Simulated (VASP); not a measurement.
Input of a VASP 6.6.1 run:

INCAR

```
PREC = Accurate
ENCUT = 500
EDIFF = 1E-6
ISMEAR = 0
SIGMA = 0.1
LREAL = F
LASPH = T
NELM = 200
ALGO = Normal
ISIF = 2
LWAVE = F
LCHARG = F
ISPIN = 2
MAGMOM = 0 0 0 0 0 1
LORBIT = 11
LMAXMIX = 4
GGA = PE
NBANDS = 44
GGA_COMPAT = F
```

Contents of KPOINTS:

```
Automatic mesh
0
Gamma
  3 3 3
```

The input POSCAR:

```
Tl3Sb2Mo
1.0
    3.0352495645      1.7524021531      5.8870214379
   -3.0352495645      1.7524021531      5.8870214379
    0.0000000000     -3.5048043063      5.8870214379
Tl Sb Mo
3 2 1
Direct
    0.5000000000      0.5000000000      0.0000000000
    0.0000000000      0.5000000000      0.5000000000
    0.5000000000      0.0000000000      0.5000000000
    0.8504785499      0.8504785499      0.8504785499
    0.1495214501      0.1495214501      0.1495214501
    0.0000000000      0.0000000000      0.0000000000
```

Potentials or basis: VASP PAW PBE potentials, release 64 (Tl_d, Sb, Mo_sv).

Launch:

```console
$ cat potpaw_PBE.64/Tl_d/POTCAR potpaw_PBE.64/Sb/POTCAR potpaw_PBE.64/Mo_sv/POTCAR > POTCAR
$ mpirun -np 1 vasp_std > vasp.out
```

(1) What does it give for the largest force?

(2) Estimate the pressure.

Results:

(1) 0.034 eV/Å.

(2) 0.2 GPa.

Caveat: the k points lie up to 0.42 Å⁻¹ apart.

Time and hardware: the PBE single point behind this (6 atoms in its input) took 2.5 min of wall time on one MPI rank of Intel Xeon (Emerald Rapids). The host was shared with other jobs, which can slow a run.
